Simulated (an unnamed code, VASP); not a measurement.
## FeSi: VASP beside the unnamed code

```
CELL_PARAMETERS angstrom
4.44668 0.00000 0.00000
0.00000 4.44668 0.00000
0.00000 0.00000 4.44668
ATOMIC_POSITIONS crystal
Fe 0.13537 0.13537 0.13537
Fe 0.36463 0.86463 0.63537
Fe 0.63537 0.36463 0.86463
Fe 0.86463 0.63537 0.36463
Si 0.84051 0.84051 0.84051
Si 0.65949 0.15949 0.34051
Si 0.34051 0.65949 0.15949
Si 0.15949 0.34051 0.65949
```

Alike in both runs: functional r2SCAN; k mesh 8 × 8 × 8; occupations gaussian, width 0.02 eV; no spin polarisation.

The unnamed code relaxed the structure, and its values are those at the end. VASP's run is a single point on that final structure, the one shown.

|  | VASP | unnamed code |
| --- | --- | --- |
| version | VASP 6.6.1 | unnamed code |
| potentials or method | VASP PAW PBE potentials, release 64 (Fe, Si) | scalar-relativistic, plane waves, PAW |
| plane-wave cutoff (eV) | 520 | 500 |
| valence electrons in the cell | 48 | 80 |

|  | VASP | unnamed code | unnamed code less VASP |
| --- | --- | --- | --- |
| gap on the k mesh at the Fermi level (eV) | 0.33 | 0.34 | +0.012 |
| least direct gap on the mesh (eV) | 0.34 | 0.35 | +0.012 |
| pressure (GPa) | -6.4 | -6.7 | -0.38 |
| rms of the force components (eV/Å) | 0.013 | 0.001 | -0.0122 |

VASP's potentials were made for PBE, not for r2SCAN. With one functional, cell and mesh, what is left measures potentials, basis and numerics. VASP's potentials hold 48 valence electrons a cell and the unnamed code's 80, so a difference there can come from the potentials and not from the codes. The unnamed code's warnings: stress scf threshold loose.

Time and hardware:

|  | VASP | unnamed code |
| --- | --- | --- |
| wall time | not given | 81 s |
| run on | 1 core | 4 threads |
| processor | Intel Xeon Platinum 8259CL (Skylake/Cascade Lake) | Intel Xeon at 2.5 GHz (Skylake/Cascade Lake) |
| launch command | `mpirun -np 1 vasp_std > vasp.out` | `dft run input.yaml --threads 4 --pin off --max-ram 10240MiB --backend cpu --events-out ev --progress --plain --runs-dir out` |

Each run was timed once on a host shared with other jobs, which can slow it. The unnamed code's time covers its whole relaxation, of 4 steps. The unnamed code was a development build. These times show the scale of the cost.
